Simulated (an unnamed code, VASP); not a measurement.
CrMo3: VASP beside the unnamed code

```
Cr Mo
1.0
     3.94828    0.00000    0.00000
     0.00000    3.94828    0.00000
     0.00000    0.00000    3.94828
Cr Mo
1 3
Direct
  0.00000 0.00000 0.00000
  0.00000 0.50000 0.50000
  0.50000 0.00000 0.50000
  0.50000 0.50000 0.00000
```

Alike in both runs: functional r2SCAN; k mesh 4 × 4 × 4; occupations gaussian, width 0.1 eV; collinear spin.

The unnamed code relaxed the structure, and its values are those at the end. VASP's run is a single point on that final structure, the one shown.

```csv
,VASP,unnamed code
version,VASP 6.6.1,unnamed code
potentials or method,"VASP PAW PBE potentials, release 64 (Cr_pv, Mo_sv)","scalar-relativistic, plane waves, PAW"
plane-wave cutoff (eV),520,500
valence electrons in the cell,54,56
```

The unnamed code gave:

* gap on the k mesh at the Fermi level (eV): none
* pressure (GPa): 0.0
* net moment per atom (μB): 0.82
* size of the moment on the site where the two differ most (μB): 3.02

Which values does VASP return?

gap on the k mesh at the Fermi level (eV): none; pressure (GPa): 0.8; net moment per atom (μB): 0.82; size of the moment on the site where the two differ most (μB): 3.09.

VASP's potentials were made for PBE, not for r2SCAN. Site moments also hang on the region over which each program counts them. A gap of «none» marks a metal or a gap that the smearing closes. With one functional, cell and mesh, what is left measures potentials, basis and numerics. VASP's potentials hold 54 valence electrons a cell and the unnamed code's 56, so a difference there can come from the potentials and not from the codes.

The k mesh is coarse, so the values compare programs but aren't converged.

Time and hardware:

- unnamed code: 41 s of wall time on 1 thread of an Arm Neoverse V2, started by `dft run input.yaml --threads 1 --pin off --max-ram 2560MiB --backend cpu --events-out ev --progress --plain --runs-dir out`.

Each time is that of a single run on a shared host, so it is rough. The unnamed code's time covers its whole relaxation, of 5 steps. The unnamed code was a development build. These times show the scale of the cost.
